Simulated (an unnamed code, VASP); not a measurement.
# Two plane-wave programs on Ag

```
Ag
1.0
     0.00000    2.00074    2.00074
     2.00074    0.00000    2.00074
     2.00074    2.00074    0.00000
Ag
1
Direct
  0.00000 0.00000 0.00000
```

Alike in both runs: functional LDA; k mesh 26 × 26 × 26; occupations gaussian, width 0.1 eV; no spin polarisation.

The unnamed code relaxed the structure, and its values are those at the end. VASP's run is a single point on that final structure, the one shown.

|  | VASP | unnamed code |
| --- | --- | --- |
| version | VASP 6.6.1 | unnamed code |
| potentials or method | VASP PAW LDA potentials, release 64 (Ag) | scalar-relativistic, plane waves, PAW |
| plane-wave cutoff (eV) | 520 | 420 |
| valence electrons in the cell | 11 | 19 |

|  | VASP | unnamed code | unnamed code less VASP |
| --- | --- | --- | --- |
| gap on the k mesh at the Fermi level (eV) | none | none | - |
| pressure (GPa) | 0.1 | 0.0 | -0.08 |

The unnamed code warns that its potentials were made for another functional, while VASP's fit it. LDA's correlation is that of Perdew and Zunger in VASP and of Perdew and Wang (1992) in the unnamed code. A gap of «none» marks a metal or a gap that the smearing closes. VASP's potentials hold 11 valence electrons a cell and the unnamed code's 19, so a difference there can come from the potentials and not from the codes.

How long it took:

|  | unnamed code | VASP |
| --- | --- | --- |
| wall time | 7.8 s | not given |
| run on | 4 threads | 1 core |
| processor | Arm Neoverse V1 | Intel Xeon Platinum 8259CL (Skylake/Cascade Lake) |
| launch command | `dft run input.yaml --threads 4 --pin off --max-ram 10240MiB --backend cpu --events-out ev --progress --plain --runs-dir out` | `mpirun -np 1 vasp_std > vasp.out` |

Each time is that of a single run on a host shared with other jobs, which can slow it. The unnamed code's time covers its whole relaxation, of 4 steps. The unnamed code was a development build. These times show the scale of the cost.
